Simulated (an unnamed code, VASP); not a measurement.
InO2 in VASP and in the unnamed code

```xyz
3
Lattice="0.0000 2.8078 2.8078 2.8078 0.0000 2.8078 2.8078 2.8078 0.0000" Properties=species:S:1:pos:R:3 pbc="T T T"
In    0.0000    0.0000    0.0000
O     1.4039    1.4039    1.4039
O     4.2117    4.2117    4.2117
```

Alike in both runs: task single point; functional PBE; k mesh 10 × 10 × 10; no spin polarisation.

```csv
,VASP,unnamed code
version,VASP 6.6.1,unnamed code
potentials or method,"VASP PAW PBE potentials, release 64 (In_d, O), cutoff 600 eV",PAW plane waves
occupations,"fermi-dirac, width 0.1 eV",fermi-dirac
valence electrons in the cell,25,25
```

```tsv
	VASP	unnamed code	unnamed code less VASP
pressure (GPa)	-18.4	-18.4	+0.04
```
